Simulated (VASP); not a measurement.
Wanted: the native input for a VASP 6.6.1 run.

* Task: electric field gradients
* Functional: LDA
* Potentials or basis: VASP PAW LDA potentials, release 64 (Si, W_sv)
* Cutoff: 400 eV
* k mesh: 11 × 11 × 14
* Occupations: fermi-dirac, width 0.05 eV
* Spin: no spin polarisation
* Dipole correction: no
* Further INCAR settings: ALGO = Normal; EDIFF = 1e-08; NBANDS = 18

The structure of Si2W lies in POSCAR:

```
Si2W
1.0
   -1.6891900000      1.5709900000      3.9400000000
    1.5709900000     -1.6891900000      3.9400000000
    1.6410100000      1.6410100000     -3.9881800000
Si W
2 1
Direct
    0.3330000000      0.3330000000      0.0000000000
    0.6670000000      0.6670000000      0.0000000000
    0.0000000000      0.0000000000      0.0000000000
```

This cell differs from its parent crystal: equal xy, yz and zx shear strains of -3 %.

These files were run (other wordings do the same):

INCAR

```
PREC = Accurate ; ENCUT = 400
EDIFF = 1E-8 ; ISMEAR = -1
SIGMA = 0.05 ; LREAL = F
LASPH = T ; NELM = 120
ALGO = Normal ; ISIF = 2
LWAVE = F ; LCHARG = F
LEFG = T ; NBANDS = 18
GGA_COMPAT = F
```

KPOINTS

```
regular mesh
0
Gamma
  11 11 14
```

Potentials or basis: VASP PAW LDA potentials, release 64 (Si, W_sv).

Command:

```console
$ cat potpaw_LDA.64/Si/POTCAR potpaw_LDA.64/W_sv/POTCAR > POTCAR
$ mpirun -np 1 vasp_std > vasp.out
```

Results of the run:

| Quantity | Value |
| --- | --- |
| Pressure | -5.8 GPa |
| Largest force | 0.290 eV/Å |
| Band gap on the k mesh | zero (bands 11 and 12 overlap by 1.16 eV) |
| Largest electric field gradient by atom | Si -14.9; W -150.6 V/Å² |

Caveat: the cell differs from its parent crystal (equal xy, yz and zx shear strains of -3 %); the cell stands under tension; without QUAD_EFG the Cq values of the log hold for a quadrupole moment of 1 mb, not for the nuclei; spin-orbit coupling is left out, which moves the levels of the heavy elements.

Run time: 3.2 min on 1 thread of Oxide Virtual Turin-like Processor, on a shared host, peak memory 0.29 GiB.
